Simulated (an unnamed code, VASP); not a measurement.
CdIn2O4: VASP beside the unnamed code

INCAR

```
PREC     = Accurate       # precision mode
ENCUT    = 600            # plane-wave cutoff, eV
EDIFF    = 1E-6           # SCF threshold, eV
ISMEAR   = -1             # smearing method
SIGMA    = 0.1            # smearing width, eV
LREAL    = F              # projectors in reciprocal space
LASPH    = T              # aspherical terms in the spheres
NELM     = 120            # most SCF steps
ALGO     = Normal         # electronic algorithm
ISIF     = 2              # what is computed and relaxed
LWAVE    = F              # write WAVECAR
LCHARG   = F              # write CHGCAR
GGA      = PE             # functional
NBANDS   = 75             # bands
GGA_COMPAT= F
```

File KPOINTS:

```
regular mesh
0
Gamma
  5 5 5
```

The input POSCAR:

```
CdIn2O4
1.0
    0.0000000000      4.6066510000      4.6066510000
    4.6066510000      0.0000000000      4.6066510000
    4.6066510000      4.6066510000      0.0000000000
In O Cd
4 8 2
Direct
    0.6250000000      0.6250000000      0.6250000000
    0.1250000000      0.6250000000      0.6250000000
    0.6250000000      0.6250000000      0.1250000000
    0.6250000000      0.1250000000      0.6250000000
    0.8650000000      0.8650000000      0.8650000000
    0.8450000000      0.3850000000      0.3850000000
    0.8650000000      0.8650000000      0.4050000000
    0.3850000000      0.8450000000      0.3850000000
    0.4050000000      0.8650000000      0.8650000000
    0.3850000000      0.3850000000      0.3850000000
    0.8650000000      0.4050000000      0.8650000000
    0.3850000000      0.3850000000      0.8450000000
    0.0000000000      0.0000000000      0.0000000000
    0.2500000000      0.2500000000      0.2500000000
```

Input for the unnamed code:

```yaml
crystal:
  lattice:
    - [0.0, 4.606651, 4.606651]
    - [4.606651, 0.0, 4.606651]
    - [4.606651, 4.606651, 0.0]
  atoms:
    - { symbol: In, position: [0.625, 0.625, 0.625] }
    - { symbol: In, position: [0.125, 0.625, 0.625] }
    - { symbol: In, position: [0.625, 0.625, 0.125] }
    - { symbol: In, position: [0.625, 0.125, 0.625] }
    - { symbol: O, position: [0.865, 0.865, 0.865] }
    - { symbol: O, position: [0.845, 0.385, 0.385] }
    - { symbol: O, position: [0.865, 0.865, 0.405] }
    - { symbol: O, position: [0.385, 0.845, 0.385] }
    - { symbol: O, position: [0.405, 0.865, 0.865] }
    - { symbol: O, position: [0.385, 0.385, 0.385] }
    - { symbol: O, position: [0.865, 0.405, 0.865] }
    - { symbol: O, position: [0.385, 0.385, 0.845] }
    - { symbol: Cd, position: [0.0, 0.0, 0.0] }
    - { symbol: Cd, position: [0.25, 0.25, 0.25] }
  symmetry: { tolerance: 0.0003 }
kpoints:
  mp_grid: { grid: [5, 5, 5], shift: [0, 0, 0] }
  band_path:
    path:
      - [0.0, 0.0, 0.0]
      - [0.5, 0.0, 0.5]
      - [0.625, 0.25, 0.625]
      - [0.375, 0.375, 0.75]
      - [0.0, 0.0, 0.0]
      - [0.5, 0.5, 0.5]
      - [0.5, 0.25, 0.75]
      - [0.5, 0.0, 0.5]
    npoints: 10
magnetization:
  spin_polarized: false
scf:
  occupations: { method: fermi_dirac }
  lower_state_search: "off"
  max_iter: 200
hamiltonian:
  pseudopotentials: { kind: paw }
  xc: pbe
basis:
  ecutwfc: 420
  fft_grid_basis: typed
output:
  forces: true
  stress: true
  eigenvalues: true
  bader: true
  populations: true
  elf: true
  write_potential: true
  volumetric_format: npy
  dos:
    e_range: [-12, 8]
    de: 0.05
    projected: { site_lists: { Cd: [Cd], In: [In], O: [O] } }
checkpoint:
  read: saved_state
```

Alike in both runs: task single point; functional PBE; k mesh 5 × 5 × 5; no spin polarisation.

|  | VASP | unnamed code |
| --- | --- | --- |
| version | VASP 6.6.1 | unnamed code |
| potentials or method | VASP PAW PBE potentials, release 64 (In_d, O, Cd) | PAW plane waves |
| plane-wave cutoff (eV) | 600 | 420 |
| occupations | fermi-dirac, width 0.1 eV | fermi-dirac |
| valence electrons in the cell | 124 | 140 |

The unnamed code gave:

- pressure (GPa): 3.6
- rms of the force components (eV/Å): 0.371

Q: Estimate VASP's values.

A: Pressure (GPa): 4.3; rms of the force components (eV/Å): 0.398.

Atom by atom the forces differ by 0.027 eV/Å (rms over components). VASP's potentials hold 124 valence electrons a cell and the unnamed code's 140, so a difference there can come from the potentials and not from the codes.
